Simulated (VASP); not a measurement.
# P in VASP: a series of runs

The runs below take P through single point, with PBE, r2SCAN.

Program: VASP 6.6.1. These are calculated values, not measurements. Logs are shortened: lines on timing, memory, paths and dates and some standing lists are left out, and cuts for length are marked.

## 1. The cell of the first run

The cell holds a sheet with vacuum, 4 atoms: a = 3.316 Å, b = 4.379 Å, c = 18.131 Å, α = 90.00°, β = 90.00°, γ = 90.00°.

## 2. Single point, PBE

INCAR reads:

```
SYSTEM = P
PREC     = Accurate       ! precision mode
ENCUT    = 400            ! plane-wave cutoff, eV
EDIFF    = 1E-6           ! SCF threshold, eV
ISMEAR   = 0              ! smearing method
SIGMA    = 0.03           ! smearing width, eV
LREAL    = .False.        ! projectors in reciprocal space
LASPH    = .True.         ! aspherical terms in the spheres
NELM     = 120            ! most SCF steps
ALGO     = Normal         ! electronic algorithm
ISIF     = 2              ! what is computed and relaxed
LWAVE    = .False.        ! write WAVECAR
LCHARG   = .True.         ! write CHGCAR
GGA      = PE             ! functional
LELF     = .True.         ! ELF
LVHAR    = .True.       
NBANDS   = 18             ! bands
GGA_COMPAT= .False.      
NELMDL   = -8
```

KPOINTS reads:

```
regular mesh
0
Gamma
  10 8 1
  0 0 0
```

POSCAR reads:

```
P
1.0
   -3.3164000000      0.0000000000      0.0000000000
    0.0000000000      0.0000000000     -4.3793000000
    0.0000000000    -18.1308000000      0.0000000000
P
4
Direct
    0.0000000000      0.4193200000      0.5587610000
    0.5000000000      0.0806800000      0.5587610000
    0.0000000000      0.5806800000      0.4412390000
    0.5000000000      0.9193200000      0.4412390000
```

Potentials or basis: VASP PAW PBE potentials, release 64 (P).

Started as:

```console
$ cat potpaw_PBE.64/P/POTCAR > POTCAR
$ mpirun -np 1 vasp_std > vasp.out
```

OUTCAR:

```text
SYSTEM = P
   PREC = Accurate
   ENCUT = 400
   EDIFF = 1E-6
   ISMEAR = 0
   LREAL = .False.
   LASPH = .True.
   NELM = 120
   ISIF = 2
   GGA = PE
   NELMDL = -8

 ion  position               nearest neighbor table
   1  0.000  0.419  0.559-   2 2.22   2 2.22   3 2.24
   2  0.500  0.081  0.559-   1 2.22   1 2.22   4 2.24
   3  0.000  0.581  0.441-   4 2.22   4 2.22   1 2.24
   4  0.500  0.919  0.441-   3 2.22   3 2.22   2 2.24

  LATTYP: Found a simple orthorhombic cell.
 ALAT       =     3.3164000000
 B/A-ratio  =     1.3204981305
 C/A-ratio  =     5.4670124231

  Lattice vectors:

 A1 = (  -3.3164000000,   0.0000000000,   0.0000000000)
 A2 = (   0.0000000000,   0.0000000000,  -4.3793000000)
 A3 = (   0.0000000000, -18.1308000000,   0.0000000000)

Analysis of symmetry for initial positions (statically):
=====================================================================
 Subroutine PRICEL returns:
 Original cell was already a primitive cell.

 Routine SETGRP: Setting up the symmetry group for a
 simple orthorhombic supercell.

 Subroutine GETGRP returns: Found  8 space group operations
 (whereof  4 operations were pure point group operations)
 out of a pool of  8 trial point group operations.

The static configuration has the point symmetry C_2h.
 The point group associated with its full space group is D_2h.

Analysis of symmetry for dynamics (positions and initial velocities):
=====================================================================
 Subroutine PRICEL returns:
 Original cell was already a primitive cell.

 Routine SETGRP: Setting up the symmetry group for a
 simple orthorhombic supercell.

 Subroutine GETGRP returns: Found  8 space group operations
 (whereof  4 operations were pure point group operations)
 out of a pool of  8 trial point group operations.

The dynamic configuration has the point symmetry C_2h.
 The point group associated with its full space group is D_2h.

 Subroutine INISYM returns: Found  8 space group operations
 (whereof  4 operations are pure point group operations),
 and found     1 'primitive' translations

----------------------------------------------------------------------------------------

                                     Primitive cell

  volume of cell :     263.3229

  direct lattice vectors                    reciprocal lattice vectors
    -3.316400000  0.000000000  0.000000000    -0.301531781  0.000000000  0.000000000
     0.000000000  0.000000000 -4.379300000     0.000000000  0.000000000 -0.228346996
     0.000000000-18.130800000  0.000000000     0.000000000 -0.055154764  0.000000000

  length of vectors
     3.316400000  4.379300000 18.130800000     0.301531781  0.228346996  0.055154764

  position of ions in fractional coordinates (direct lattice)
     0.000000000  0.419320000  0.558761000
     0.500000000  0.080680000  0.558761000
     0.000000000  0.580680000  0.441239000
     0.500000000  0.919320000  0.441239000

  ion indices of the primitive-cell ions
   primitive index   ion index
                 1           1
                 2           2
                 3           3
                 4           4

----------------------------------------------------------------------------------------

 KPOINTS: regular mesh

Automatic generation of k-mesh.
 Grid dimensions read from file:
 generate k-points for:   10    8    1

 Generating k-lattice:

  Cartesian coordinates                     Fractional coordinates (reciprocal lattice)
    -0.030153178  0.000000000  0.000000000     0.100000000  0.000000000  0.000000000
     0.000000000  0.000000000 -0.028543375     0.000000000  0.125000000  0.000000000
     0.000000000 -0.055154764  0.000000000     0.000000000  0.000000000  1.000000000

  Length of vectors
     0.030153178  0.028543375  0.055154764

  Shift w.r.t. Gamma in fractional coordinates (k-lattice)
     0.000000000  0.000000000  0.000000000

 Subroutine IBZKPT returns following result:
 ===========================================

 Found     30 irreducible k-points:

 Following reciprocal coordinates:
            Coordinates               Weight
  0.000000  0.000000  0.000000      1.000000
  0.100000  0.000000  0.000000      2.000000
  0.200000  0.000000  0.000000      2.000000
  0.300000  0.000000  0.000000      2.000000
  0.400000  0.000000  0.000000      2.000000
  0.500000  0.000000  0.000000      1.000000
[... 16 lines left out ...]
  0.400000  0.375000  0.000000      4.000000
  0.500000  0.375000  0.000000      2.000000
 [... further k-points ...]
   k-points           NKPTS =     30   k-points in BZ     NKDIM =     30   number of bands    NBANDS=     18
   number of dos      NEDOS =    301   number of ions     NIONS =      4
   total plane-waves  NPLWV =  86400
   dimension x,y,z NGX =    24 NGY =   30 NGZ =  120
   dimension x,y,z NGXF=    48 NGYF=   60 NGZF=  240
   ions per type =               4
   NGX,Y,Z   is equivalent  to a cutoff of  12.03, 11.39, 11.00 a.u.
   NGXF,Y,Z  is equivalent  to a cutoff of  24.06, 22.78, 22.01 a.u.
 SYSTEM =  P
   PREC   = accura    normal or accurate (medium, high low for compatibility)
   ISTART =      0    job   : 0-new  1-cont  2-samecut
   ICHARG =      2    charge: 1-file 2-atom 10-const
   ISPIN  =      1    spin polarized calculation?
   LNONCOLLINEAR =      F non collinear calculations
   LSORBIT =      F    spin-orbit coupling
   LASPH  =      T    aspherical Exc in radial PAW
   ENCUT  =  400.0 eV  29.40 Ry    5.42 a.u.   5.41  7.14 29.57*2*pi/ulx,y,z
   NELM   =    120;   NELMIN=  2; NELMDL= -8     # of ELM steps
   EDIFF  = 0.1E-05   stopping-criterion for ELM
   LREAL  =      F    real-space projection
   EDIFFG = 0.1E-04   stopping-criterion for IOM
   NSW    =      0    number of steps for IOM
   IBRION =     -1    ionic relax: 0-MD 1-quasi-New 2-CG
   NFREE  =      0    steps in history (QN), initial steepest desc. (CG)
   ISIF   =      2    stress and relaxation
   ISYM   =      2    0-nonsym 1-usesym 2-fastsym
   POTIM  = 0.5000    time-step for ionic-motion
   TEBEG  =    0.0;   TEEND  =   0.0 temperature during run
   PSTRESS=    0.0 pullay stress
   NELECT =      20.0000    total number of electrons
   NUPDOWN=      -1.0000    fix difference up-down
   EMIN   =  10.00;   EMAX   =-10.00  energy-range for DOS
   EFERMI =   0.00;   METHOD = LEGACY
   ISMEAR =     0;   SIGMA  =   0.03  broadening in eV -4-tet -1-fermi 0-gaus
   EFERMI_NEDOS =   21; number of points for ismear=-14 and -15
   IALGO  =     38    algorithm
   IMIX   =      4    mixing-type and parameters
     AMIX     =   0.40;   BMIX     =  1.00
     AMIX_MAG =   1.60;   BMIX_MAG =  1.00
  volume/ion in A,a.u.               =      65.83       444.25
  Fermi-wavevector in a.u.,A,eV,Ry     =   0.693301  1.310149  6.539866  0.480667
  Thomas-Fermi vector in A             =   1.775476
   LORBIT       =      0    0 simple, 1 ext, 2 COOP (PROOUT), +10 PAW based schemes
   GGA     = PE    functional components
   LHFCALC =     F    Hartree Fock is set to
   AEXX    =    0.0000 exact exchange contribution
   IVDW    =     0    specifies the selected vdW correction
   LEPSILON=     F    determine dielectric tensor
   LRPA    =     F    only Hartree local field effects (RPA)
 non-spin polarized calculation
 Gauss-broadening in eV      SIGMA  =   0.03
  energy-cutoff  :      400.00
  volume of cell :      263.32
 maximum number of plane-waves:      4834
 NGX is ok and might be reduce to    24

 number of electron      20.0000004 magnetization

 Free energy of the ion-electron system (eV)
  ---------------------------------------------------
  ext. energy  EPLUGINS =         0.00000000
  ---------------------------------------------------
  free energy    TOTEN  =       -21.43904921 eV

  energy without entropy =      -21.43904921  energy(sigma->0) =      -21.43904921

 E-fermi :  -1.5100     XC(G=0):  -3.4369

 val. band max:       -1.6948982304   @ k =   0.0000   0.0000   0.0000
 cond. band min:      -0.9981594417   @ k =   0.0000   0.0000   0.0000
 fundamental gap:      0.6967387887
 Fermi energy:        -1.5100187720

 k-point     1 :       0.0000    0.0000    0.0000
  band No.  band energies     occupation
      1     -16.8727      2.00000
      2     -14.2174      2.00000
      3     -10.6542      2.00000
      4      -7.4926      2.00000
      5      -6.4162      2.00000
      6      -6.1932      2.00000
[... 10 lines left out ...]
     17       3.7156      0.00000
     18       4.2746      0.00000

 k-point     2 :       0.1000    0.0000    0.0000
  band No.  band energies     occupation
      1     -16.7544      2.00000
      2     -14.0944      2.00000
      3     -10.7420      2.00000
      4      -7.3991      2.00000
      5      -6.3630      2.00000
      6      -6.3105      2.00000
[... 10 lines left out ...]
     17       3.7989      0.00000
     18       3.8570      0.00000

 k-point     3 :       0.2000    0.0000    0.0000
  band No.  band energies     occupation
      1     -16.4019      2.00000
      2     -13.7266      2.00000
      3     -11.1121      2.00000
      4      -7.1831      2.00000
      5      -7.1316      2.00000
      6      -6.6884      2.00000
[... 10 lines left out ...]
     17       3.2621      0.00000
     18       3.8299      0.00000

 k-point     4 :       0.3000    0.0000    0.0000
  band No.  band energies     occupation
      1     -15.8223      2.00000
      2     -13.1175      2.00000
      3     -11.9037      2.00000
      4      -8.5425      2.00000
      5      -6.9972      2.00000
      6      -6.7440      2.00000
[... 375 lines left out ...]
      4      -9.7141      2.00000
      5      -7.7961      2.00000
      6      -7.1305      2.00000
[... 10 lines left out ...]
     17       4.7714      0.00000
     18       5.1297      0.00000

 k-point    23 :       0.4000    0.3750    0.0000
  band No.  band energies     occupation
      1     -14.3991      2.00000
      2     -13.5805      2.00000
      3     -11.5226      2.00000
      4     -10.5895      2.00000
      5      -7.6518      2.00000
      6      -6.9393      2.00000
[... 10 lines left out ...]
     17       4.8591      0.00000
     18       5.1007      0.00000

 k-point    24 :       0.5000    0.3750    0.0000
  band No.  band energies     occupation
      1     -13.6887      2.00000
      2     -13.6887      2.00000
      3     -11.4544      2.00000
      4     -11.4544      2.00000
      5      -6.9586      2.00000
      6      -6.9586      2.00000
[... 10 lines left out ...]
     17       4.3939      0.00000
     18       4.3939      0.00000

 [... further k-points ...]

------------------------ aborting loop because EDIFF is reached ----------------------------------------

  FORCE on cell =-STRESS in cart. coord.  units (eV):
  Direction    XX          YY          ZZ          XY          YZ          ZX
  --------------------------------------------------------------------------------------
  -------------------------------------------------------------------------------------
  Total        0.5473201      0.0786230      1.1113383      0.0000000      0.0000000      0.0000000
  in kB        3.3301468      0.4783782      6.7618933      0.0000000      0.0000000      0.0000000
  external PRESSURE =       3.5234728 kB  Pullay stress =       0.0000000 kB

 VOLUME and BASIS-vectors are now :
 -----------------------------------------------------------------------------
  energy-cutoff  :      400.00
  volume of cell :      263.32
      direct lattice vectors                 reciprocal lattice vectors
    -3.316400000  0.000000000  0.000000000    -0.301531781  0.000000000  0.000000000
     0.000000000  0.000000000 -4.379300000     0.000000000  0.000000000 -0.228346996
     0.000000000-18.130800000  0.000000000     0.000000000 -0.055154764  0.000000000

 POSITION                                       TOTAL-FORCE (eV/Angst)
 -----------------------------------------------------------------------------------
      0.00000    -10.13078     -1.83633         0.000000     -0.020078      0.039697
     -1.65820    -10.13078     -0.35332        -0.000000     -0.020078     -0.039697
      0.00000     -8.00002     -2.54297        -0.000000      0.020078     -0.039697
     -1.65820     -8.00002     -4.02598        -0.000000      0.020078      0.039697
 -----------------------------------------------------------------------------------
    total drift:                                0.000000     -0.000000     -0.000000

  FREE ENERGIE OF THE ION-ELECTRON SYSTEM (eV)
  ---------------------------------------------------
  free  energy   TOTEN  =       -21.4390492107 eV

  energy  without entropy=      -21.4390492107  energy(sigma->0) =      -21.43904921
```

It took 89 s on 1 thread of Intel Xeon Platinum 8488C (Sapphire Rapids), shared host; peak memory 0.29 GiB.

Results:

```
Free energy            : -21.4390 eV
Largest force          : 0.044 eV/Å
Band gap on the k mesh : 0.70 eV
```

Forces in eV/Å, atoms in the order of the input:
```
P    0.000 -0.020  0.040
P    0.000 -0.020 -0.040
P    0.000  0.020 -0.040
P    0.000  0.020  0.040
```

## 3. Single point, r2SCAN

POSCAR is that of step 2.

INCAR.step1 reads:

```
PREC = Accurate
ENCUT = 440
ISMEAR = 0
SIGMA = 0.03
LREAL = False
LASPH = True
NELM = 120
NBANDS = 18
GGA = PE
ALGO = Normal
EDIFF = 1E-5
LWAVE = True
LCHARG = False
GGA_COMPAT = False
NELMDL = -8
```

INCAR.step2 reads:

```
PREC = Accurate
ENCUT = 440
EDIFF = 1E-6
ISMEAR = 0
SIGMA = 0.03
LREAL = False
LASPH = True
NELM = 120
ALGO = Normal
ISIF = 2
LWAVE = False
LCHARG = True
METAGGA = R2SCAN
LMIXTAU = True
LELF = True
LVHAR = True
NBANDS = 18
ISTART = 1
GGA_COMPAT = False
```

KPOINTS reads:

```
regular mesh
0
Gamma
  10 8 1
```

Potentials or basis: VASP PAW PBE potentials, release 64 (P).

Started as:

```console
$ cat potpaw_PBE.64/P/POTCAR > POTCAR
$ cp INCAR.step1 INCAR
$ mpirun -np 1 vasp_std > vasp.out
$ cp INCAR.step2 INCAR
$ mpirun -np 1 vasp_std > vasp.out
```

Wall time 5.1 min (1 thread of Intel Xeon Platinum 8488C (Sapphire Rapids), shared host); peak memory 0.34 GiB.

The run converged. Its results:

```yaml
Free_energy: -35.7341 eV
Largest_force: 0.372 eV/Å
Band_gap_on_the_k_mesh: 0.87 eV
```

Forces in eV/Å, atoms in the order of the input:
```
P    0.000  0.150  0.340
P    0.000  0.150 -0.340
P    0.000 -0.150 -0.340
P    0.000 -0.150  0.340
```

Levels at points of the mesh, in eV from the valence-band top:
```tsv
k point	band 8	band 9	band 10	band 11	band 12	band 13
(0.00, 0.00, 0.00)	-2.00	-1.99	0.00	0.87	1.75	2.94
(0.50, 0.00, 0.00)	-2.89	-2.12	-2.12	1.59	1.59	2.14
(0.00, 0.50, 0.00)	-2.83	-1.01	-1.01	2.30	2.30	3.57
(0.50, 0.50, 0.00)	-5.13	-1.46	-1.46	2.66	2.66	4.76
```

Caveat: the PAW data sets were made with another functional, which shifts forces and pressure a little.
